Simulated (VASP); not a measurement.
Wanted: the native input for a VASP 6.6.1 run.

```
Task                   : single point
Functional             : PBE
Potentials or basis    : VASP PAW PBE potentials, release 64 (B, Cl)
Cutoff                 : 420 eV
k mesh                 : 4 × 4 × 1
Occupations            : gaussian, width 0.1 eV
Spin                   : no spin polarisation
Dipole correction      : yes
Further INCAR settings : ALGO = Normal; EDIFF = 1e-06; NBANDS = 16; NELMDL = -8
```

The structure of BCl2 lies in POSCAR:

```
BCl2
1.0
    4.2536391650      0.0000000000      0.0000000000
    0.0000000000      4.2536391650      0.0000000000
    0.0000000000      0.0000000000     23.8000000000
B Cl
1 2
Direct
    0.5000000000      0.5000000000      0.2941176471
    0.5000000000      0.0000000000      0.2941176471
    0.0000000000      0.5000000000      0.2941176471
```

The cell was generated, and may not be a known phase.

These files were run (other wordings do the same):

INCAR

```
SYSTEM = BCl2
PREC = Accurate
ENCUT = 420
EDIFF = 1E-6
ISMEAR = 0
SIGMA = 0.1
LREAL = .False.
LASPH = .True.
NELM = 120
ALGO = Normal
ISIF = 2
LWAVE = .False.
LCHARG = .True.
LDIPOL = .True.
IDIPOL = 3
DIPOL = 0.5 0.5 0.294
GGA = PE
LELF = .True.
LVHAR = .True.
LVACPOTAV = .True.
NBANDS = 16
GGA_COMPAT = .False.
NELMDL = -8
```

KPOINTS

```
regular mesh
0
Gamma
  4 4 1
  0 0 0
```

Potentials or basis: VASP PAW PBE potentials, release 64 (B, Cl).

Launch:

```sh
$ cat potpaw_PBE.64/B/POTCAR potpaw_PBE.64/Cl/POTCAR > POTCAR
$ mpirun -np 1 vasp_std > vasp.out
```

Results of the run:

```
Band gap on the k mesh : zero (an odd number of electrons rules out a gap without spin polarisation)
```

Caveat: the k points lie up to 0.37 Å⁻¹ apart, too coarse for converged energies and pressures of a metal; an odd number of electrons without spin polarisation forces a metal; a magnetic or distorted state may lie lower.

Run time: 30 s on 1 thread of Intel Xeon 8481C, on a shared host, peak memory 0.35 GiB.
